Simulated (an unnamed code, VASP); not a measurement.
**SnS2: VASP beside the unnamed code**

```
Sn S
1.0
     3.67027    0.00000    0.00000
    -1.83513    3.17854    0.00000
     0.00000    0.00000    5.49400
Sn S
1 2
Cartesian
  0.0000 0.0000 0.0000
  1.8351 1.0595 1.4499
  0.0000 2.1190 4.0441
```

Change from the starting cell: equal xx and yy strain of +2 %.

Alike in both runs: task single point; functional PBE; k mesh 10 × 10 × 6; occupations fermi-dirac, width 0.01 eV; no spin polarisation.

```csv
,VASP,unnamed code
version,VASP 6.6.1,unnamed code
potentials or method,"VASP PAW PBE potentials, release 64 (Sn_d, S), cutoff 500 eV","all-electron LAPW, scalar-relativistic"
```

The unnamed code gave:

```
gap on the k mesh at the Fermi level (eV)                     : 0.95
pressure (GPa)                                                : 4.9
traceless stress, the component that is largest in VASP (GPa) : 1.22
rms of the force components (eV/Å)                            : 0.079
```

What did VASP give for the same quantities?

gap on the k mesh at the Fermi level (eV): 0.96; pressure (GPa): 4.8; traceless stress, the component that is largest in VASP (GPa): 1.25; rms of the force components (eV/Å): 0.076.

Atom by atom the forces differ by 0.003 eV/Å (rms over components). The unnamed code ran all-electron here, and VASP with PAW potentials.

Run times:

- unnamed code: 23 s of wall time on 1 thread of an Intel Xeon 6975P-C (Granite Rapids), started by `dft run input.yaml --threads 1 --pin off --max-ram 4096MiB --backend cpu --events-out ev --progress --plain --runs-dir out`.

Each run was timed once on a shared host, so it is rough. A run may also have computed things that aren't shown. The unnamed code was a development build.
